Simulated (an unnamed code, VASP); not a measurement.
MoS2 in VASP and in the unnamed code

File POSCAR:

```
MoS2
1.0
    3.1838772218      0.0000000000      0.0000000000
   -1.5919386109      2.7573185566      0.0000000000
    0.0000000000      0.0000000000     30.5725179208
Mo S
1 2
Direct
    0.3333333333      0.6666666667      0.2943820337
    0.6666666667      0.3333333333      0.3451609907
    0.6666666667      0.3333333333      0.2436030767
```

INCAR.step1

```
SYSTEM = MoS2
PREC = Accurate
ENCUT = 520
ISMEAR = 0
SIGMA = 0.01
LREAL = .False.
LASPH = .True.
NELM = 100
LDIPOL = .True.
IDIPOL = 3
DIPOL = 0.5 0.5 0.294
NBANDS = 20
GGA = PE
ALGO = Normal
EDIFF = 1E-4
LWAVE = .True.
LCHARG = .False.
```

File INCAR.step2:

```
SYSTEM = MoS2
PREC = Accurate
ENCUT = 520
EDIFF = 1E-6
ISMEAR = 0
SIGMA = 0.01
LREAL = .False.
LASPH = .True.
NELM = 100
ALGO = Normal
ISIF = 2
LWAVE = .False.
LCHARG = .True.
LDIPOL = .True.
IDIPOL = 3
DIPOL = 0.5 0.5 0.294
METAGGA = R2SCAN
LMIXTAU = .True.
LELF = .True.
LVHAR = .True.
LVACPOTAV = .True.
NBANDS = 20
ISTART = 1
```

Contents of KPOINTS:

```
Automatic mesh
0
Gamma
  12 12 1
  0 0 0
```

Input for the unnamed code:

```yaml
crystal:
  lattice:
    - [3.1838772218, 0.0, 0.0]
    - [-1.5919386109, 2.7573185566, 0.0]
    - [0.0, 0.0, 30.5725179208]
  atoms:
    - { symbol: Mo, position: [0.3333333333, 0.6666666667, 0.2943820337] }
    - { symbol: S, position: [0.6666666667, 0.3333333333, 0.3451609907] }
    - { symbol: S, position: [0.6666666667, 0.3333333333, 0.2436030767] }
  periodic: [true, true, false]
kpoints:
  mp_grid: { grid: [12, 12, 1] }
  band_path:
    path: [[0.0, 0.0, 0.0], [0.5, 0.0, 0.0], [0.3333333333, 0.3333333333, 0.0]]
    npoints: 1
hamiltonian:
  xc: r2scan
scf:
  occupations: { method: fixed }
  n_extra_bands: 4
output:
  forces: true
  stress: true
  eigenvalues: true
```

Alike in both runs: task single point; functional r2SCAN; k mesh 12 × 12 × 1; no spin polarisation.

|  | VASP | unnamed code |
| --- | --- | --- |
| version | VASP 6.6.1 | unnamed code |
| potentials or method | VASP PAW PBE potentials, release 64 (Mo_sv, S) | plane waves, PAW |
| plane-wave cutoff (eV) | 520 | 500 |
| occupations | gaussian, width 0.01 eV | fixed |
| valence electrons in the cell | 26 | 26 |

|  | VASP | unnamed code | unnamed code less VASP |
| --- | --- | --- | --- |
| gap on the k mesh at the Fermi level (eV) | 1.69 | 1.67 | -0.015 |

VASP's potentials were made for PBE, not for r2SCAN.

How long it took:

- unnamed code: 14 s of wall time on 2 threads of an Arm Neoverse V2, started by `dft run input.yaml --threads 2 --pin off --max-ram 3686MiB --backend cpu --events-out ev --progress --plain --runs-dir out`.

Each run was timed once on a host shared with other jobs, which can slow it. A time includes anything else that the run computed. The unnamed code was a development build.
